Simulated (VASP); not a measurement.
# InP (F-43m) in VASP: single point with r2SCAN

Aim: the single point of InP with r2SCAN.

Everything below comes from runs of VASP 6.6.1. Logs are shortened: lines on timing, memory, paths and dates and some standing lists are left out, and cuts for length are marked.

### Step 1. The cell of the first run

Symmetry: F-43m, No. 216, cubic system. Conventional cell: a = 5.907 Å, b = 5.907 Å, c = 5.907 Å, α = 90.00°, β = 90.00°, γ = 90.00°. Within 3.4 Å of In (site symmetry -43m) lie 4 P at 2.56 Å. Within 3.4 Å of P (site symmetry -43m) lie 4 In at 2.56 Å.

### Step 2. Single point, r2SCAN

Input file POSCAR:

```
InP
1.0
    0.0000000000      2.9534034773      2.9534034773
    2.9534034773      0.0000000000      2.9534034773
    2.9534034773      2.9534034773      0.0000000000
In P
1 1
Direct
    0.0000000000      0.0000000000      0.0000000000
    0.7500000000      0.7500000000      0.7500000000
```

Input file INCAR.step1:

```
SYSTEM = InP
PREC = Accurate ; ENCUT = 550
ISMEAR = 0 ; SIGMA = 0.02
LREAL = .FALSE. ; LASPH = .TRUE.
NELM = 120 ; NBANDS = 16
GGA = PE ; ALGO = Normal
EDIFF = 1E-5 ; LWAVE = .TRUE.
LCHARG = .FALSE. ; GGA_COMPAT = .FALSE.
```

Input file INCAR.step2:

```
SYSTEM = InP
PREC = Accurate ; ENCUT = 550
EDIFF = 1E-6 ; ISMEAR = 0
SIGMA = 0.02 ; LREAL = .FALSE.
LASPH = .TRUE. ; NELM = 120
ALGO = Normal ; ISIF = 2
LWAVE = .FALSE. ; LCHARG = .FALSE.
METAGGA = R2SCAN ; LMIXTAU = .TRUE.
NBANDS = 16 ; ISTART = 1
GGA_COMPAT = .FALSE.
```

Input file KPOINTS:

```
regular mesh
0
G
  8 8 8
  0 0 0
```

Potentials or basis: VASP PAW PBE potentials, release 64 (In_d, P).

The run is started by

```bash
> cat potpaw_PBE.64/In_d/POTCAR potpaw_PBE.64/P/POTCAR > POTCAR
> cp INCAR.step1 INCAR
> mpirun -np 1 vasp_std > vasp.out
> cp INCAR.step2 INCAR
> mpirun -np 1 vasp_std > vasp.out
```

OUTCAR:

```text
SYSTEM = InP
   PREC = Accurate
   ENCUT = 550
   EDIFF = 1E-6
   ISMEAR = 0
   LREAL = .FALSE.
   LASPH = .TRUE.
   NELM = 120
   ISIF = 2
   METAGGA = R2SCAN
   ISTART = 1

 ion  position               nearest neighbor table
   1  0.000  0.000  0.000-   2 2.56   2 2.56   2 2.56   2 2.56
   2  0.750  0.750  0.750-   1 2.56   1 2.56   1 2.56   1 2.56

  LATTYP: Found a face centered cubic cell.
 ALAT       =     5.9068069546

  Lattice vectors:

 A1 = (   0.0000000000,   2.9534034773,   2.9534034773)
 A2 = (   2.9534034773,   0.0000000000,   2.9534034773)
 A3 = (   2.9534034773,   2.9534034773,   0.0000000000)

Analysis of symmetry for initial positions (statically):
=====================================================================
 Subroutine PRICEL returns:
 Original cell was already a primitive cell.

 Routine SETGRP: Setting up the symmetry group for a
 face centered cubic supercell.

 Subroutine GETGRP returns: Found 24 space group operations
 (whereof 24 operations were pure point group operations)
 out of a pool of 48 trial point group operations.

The static configuration has the point symmetry T_d .

Analysis of symmetry for dynamics (positions and initial velocities):
=====================================================================
 Subroutine PRICEL returns:
 Original cell was already a primitive cell.

 Routine SETGRP: Setting up the symmetry group for a
 face centered cubic supercell.

 Subroutine GETGRP returns: Found 24 space group operations
 (whereof 24 operations were pure point group operations)
 out of a pool of 48 trial point group operations.

The dynamic configuration has the point symmetry T_d .

 Subroutine INISYM returns: Found 24 space group operations
 (whereof 24 operations are pure point group operations),
 and found     1 'primitive' translations

----------------------------------------------------------------------------------------

                                     Primitive cell

  volume of cell :      51.5227

  direct lattice vectors                    reciprocal lattice vectors
     0.000000000  2.953403477  2.953403477    -0.169296205  0.169296205  0.169296205
     2.953403477  0.000000000  2.953403477     0.169296205 -0.169296205  0.169296205
     2.953403477  2.953403477  0.000000000     0.169296205  0.169296205 -0.169296205

  length of vectors
     4.176743253  4.176743253  4.176743253     0.293229628  0.293229628  0.293229628

  position of ions in fractional coordinates (direct lattice)
     0.000000000  0.000000000  0.000000000
     0.750000000  0.750000000  0.750000000

  ion indices of the primitive-cell ions
   primitive index   ion index
                 1           1
                 2           2

----------------------------------------------------------------------------------------

 KPOINTS: regular mesh

Automatic generation of k-mesh.
 Grid dimensions read from file:
 generate k-points for:    8    8    8

 Generating k-lattice:

  Cartesian coordinates                     Fractional coordinates (reciprocal lattice)
    -0.021162026  0.021162026  0.021162026     0.125000000  0.000000000  0.000000000
     0.021162026 -0.021162026  0.021162026     0.000000000  0.125000000  0.000000000
     0.021162026  0.021162026 -0.021162026     0.000000000  0.000000000  0.125000000

  Length of vectors
     0.036653704  0.036653704  0.036653704

  Shift w.r.t. Gamma in fractional coordinates (k-lattice)
     0.000000000  0.000000000  0.000000000

 Subroutine IBZKPT returns following result:
 ===========================================

 Found     29 irreducible k-points:

 Following reciprocal coordinates:
            Coordinates               Weight
  0.000000  0.000000  0.000000      1.000000
  0.125000  0.000000  0.000000      8.000000
  0.250000  0.000000  0.000000      8.000000
  0.375000  0.000000  0.000000      8.000000
  0.500000  0.000000  0.000000      4.000000
  0.125000  0.125000  0.000000      6.000000
[... 16 lines left out ...]
  0.500000  0.250000  0.125000     48.000000
 -0.375000  0.250000  0.125000     24.000000
 [... further k-points ...]
   k-points           NKPTS =     29   k-points in BZ     NKDIM =     29   number of bands    NBANDS=     16
   number of dos      NEDOS =    301   number of ions     NIONS =      2
   total plane-waves  NPLWV =  32768
   dimension x,y,z NGX =    32 NGY =   32 NGZ =   32
   dimension x,y,z NGXF=    64 NGYF=   64 NGZF=   64
   ions per type =               1   1
   NGX,Y,Z   is equivalent  to a cutoff of  12.74, 12.74, 12.74 a.u.
   NGXF,Y,Z  is equivalent  to a cutoff of  25.47, 25.47, 25.47 a.u.
 SYSTEM =  InP
   PREC   = accura    normal or accurate (medium, high low for compatibility)
   ISTART =      1    job   : 0-new  1-cont  2-samecut
   ICHARG =      0    charge: 1-file 2-atom 10-const
   ISPIN  =      1    spin polarized calculation?
   LNONCOLLINEAR =      F non collinear calculations
   LSORBIT =      F    spin-orbit coupling
   LASPH  =      T    aspherical Exc in radial PAW
   ENCUT  =  550.0 eV  40.42 Ry    6.36 a.u.   7.99  7.99  7.99*2*pi/ulx,y,z
   NELM   =    120;   NELMIN=  2; NELMDL=  0     # of ELM steps
   EDIFF  = 0.1E-05   stopping-criterion for ELM
   LREAL  =      F    real-space projection
   EDIFFG = 0.1E-04   stopping-criterion for IOM
   NSW    =      0    number of steps for IOM
   IBRION =     -1    ionic relax: 0-MD 1-quasi-New 2-CG
   NFREE  =      0    steps in history (QN), initial steepest desc. (CG)
   ISIF   =      2    stress and relaxation
   ISYM   =      2    0-nonsym 1-usesym 2-fastsym
   POTIM  = 0.5000    time-step for ionic-motion
   TEBEG  =    0.0;   TEEND  =   0.0 temperature during run
   PSTRESS=    0.0 pullay stress
   NELECT =      18.0000    total number of electrons
   NUPDOWN=      -1.0000    fix difference up-down
   EMIN   =  10.00;   EMAX   =-10.00  energy-range for DOS
   EFERMI =   0.00;   METHOD = LEGACY
   ISMEAR =     0;   SIGMA  =   0.02  broadening in eV -4-tet -1-fermi 0-gaus
   EFERMI_NEDOS =   21; number of points for ismear=-14 and -15
   IALGO  =     38    algorithm
   IMIX   =      4    mixing-type and parameters
     AMIX     =   0.40;   BMIX     =  1.00
     AMIX_MAG =   1.60;   BMIX_MAG =  1.00
  volume/ion in A,a.u.               =      25.76       173.85
  Fermi-wavevector in a.u.,A,eV,Ry     =   1.153009  2.178872 18.088006  1.329431
  Thomas-Fermi vector in A             =   2.289657
   LORBIT       =      0    0 simple, 1 ext, 2 COOP (PROOUT), +10 PAW based schemes
   METAGGA = R2SCAN    functional components
   LHFCALC =     F    Hartree Fock is set to
   AEXX    =    0.0000 exact exchange contribution
   IVDW    =     0    specifies the selected vdW correction
   LEPSILON=     F    determine dielectric tensor
   LRPA    =     F    only Hartree local field effects (RPA)
 non-spin polarized calculation
 Gauss-broadening in eV      SIGMA  =   0.02
  energy-cutoff  :      550.00
  volume of cell :       51.52
 maximum number of plane-waves:      1540
   NGX = 15   NGY = 15   NGZ = 15

 number of electron      18.0000009 magnetization

 Free energy of the ion-electron system (eV)
  ---------------------------------------------------
  ext. energy  EPLUGINS =         0.00000000
  ---------------------------------------------------
  free energy    TOTEN  =       -32.29771043 eV

  energy without entropy =      -32.29771043  energy(sigma->0) =      -32.29771043

 E-fermi :   4.8535     XC(G=0):  -9.7723

 val. band max:        4.7581470687   @ k =   0.0000   0.0000   0.0000
 cond. band min:       5.7904895189   @ k =   0.0000   0.0000   0.0000
 fundamental gap:      1.0323424501
 Fermi energy:         4.8535008562

 k-point     1 :       0.0000    0.0000    0.0000
  band No.  band energies     occupation
      1      -9.8542      2.00000
      2      -9.8542      2.00000
      3      -9.8542      2.00000
      4      -9.6874      2.00000
      5      -9.6874      2.00000
      6      -7.0796      2.00000
[... 8 lines left out ...]
     15      14.6431      0.00000
     16      14.6431      0.00000

 k-point     2 :       0.1250    0.0000    0.0000
  band No.  band energies     occupation
      1      -9.8739      2.00000
      2      -9.8467      2.00000
      3      -9.8467      2.00000
      4      -9.6873      2.00000
      5      -9.6873      2.00000
      6      -6.8981      2.00000
[... 8 lines left out ...]
     15      14.0011      0.00000
     16      14.5588      0.00000

 k-point     3 :       0.2500    0.0000    0.0000
  band No.  band energies     occupation
      1      -9.9187      2.00000
      2      -9.8305      2.00000
      3      -9.8305      2.00000
      4      -9.6849      2.00000
      5      -9.6849      2.00000
      6      -6.3935      2.00000
[... 8 lines left out ...]
     15      13.7821      0.00000
     16      14.3455      0.00000

 k-point     4 :       0.3750    0.0000    0.0000
  band No.  band energies     occupation
      1      -9.9604      2.00000
      2      -9.8176      2.00000
      3      -9.8176      2.00000
      4      -9.6789      2.00000
      5      -9.6789      2.00000
      6      -5.7262      2.00000
[... 8 lines left out ...]
     15      14.7577      0.00000
     16      14.7577      0.00000
[... 324 lines left out ...]
 k-point    22 :       0.3750    0.2500    0.1250
  band No.  band energies     occupation
      1      -9.9584      2.00000
      2      -9.8110      2.00000
      3      -9.8047      2.00000
      4      -9.7019      2.00000
      5      -9.6726      2.00000
      6      -5.9760      2.00000
[... 8 lines left out ...]
     15      15.4496      0.00000
     16      16.9177      0.00000

 k-point    23 :       0.5000    0.2500    0.1250
  band No.  band energies     occupation
      1      -9.9837      2.00000
      2      -9.8042      2.00000
      3      -9.7900      2.00000
      4      -9.6984      2.00000
      5      -9.6724      2.00000
      6      -5.3680      2.00000
[... 8 lines left out ...]
     15      16.1255      0.00000
     16      16.6983      0.00000

 k-point    24 :      -0.3750    0.2500    0.1250
  band No.  band energies     occupation
      1      -9.9930      2.00000
      2      -9.8029      2.00000
      3      -9.7846      2.00000
      4      -9.6930      2.00000
      5      -9.6749      2.00000
      6      -5.0354      2.00000
[... 8 lines left out ...]
     15      15.9834      0.00000
     16      16.6394      0.00000

 [... further k-points ...]

------------------------ aborting loop because EDIFF is reached ----------------------------------------

  FORCE on cell =-STRESS in cart. coord.  units (eV):
  Direction    XX          YY          ZZ          XY          YZ          ZX
  --------------------------------------------------------------------------------------
  -------------------------------------------------------------------------------------
  Total       -0.0295957     -0.0295957     -0.0295957      0.0000000      0.0000000      0.0000000
  in kB       -0.9203235     -0.9203235     -0.9203235      0.0000000      0.0000000      0.0000000
  external PRESSURE =      -0.9203235 kB  Pullay stress =       0.0000000 kB

 VOLUME and BASIS-vectors are now :
 -----------------------------------------------------------------------------
  energy-cutoff  :      550.00
  volume of cell :       51.52
      direct lattice vectors                 reciprocal lattice vectors
     0.000000000  2.953403477  2.953403477    -0.169296205  0.169296205  0.169296205
     2.953403477  0.000000000  2.953403477     0.169296205 -0.169296205  0.169296205
     2.953403477  2.953403477  0.000000000     0.169296205  0.169296205 -0.169296205

 POSITION                                       TOTAL-FORCE (eV/Angst)
 -----------------------------------------------------------------------------------
      0.00000      0.00000      0.00000         0.000000      0.000000      0.000000
      4.43011      4.43011      4.43011        -0.000000     -0.000000     -0.000000
 -----------------------------------------------------------------------------------
    total drift:                                0.000000      0.000000      0.000000

  FREE ENERGIE OF THE ION-ELECTRON SYSTEM (eV)
  ---------------------------------------------------
  free  energy   TOTEN  =       -32.2977104333 eV

  energy  without entropy=      -32.2977104333  energy(sigma->0) =      -32.29771043
```

It took 70 s on 1 thread of Intel Xeon 8481C, shared host; peak memory 0.2 GiB.

What came out:

| Property | Result |
| --- | --- |
| Free energy | -32.2977 eV |
| Pressure | -0.1 GPa |
| Band gap on the k mesh | 1.03 eV |

Caveat: the PAW data sets were made with another functional, which shifts forces and pressure a little; spin-orbit coupling is left out, which moves the levels of the heavy elements.
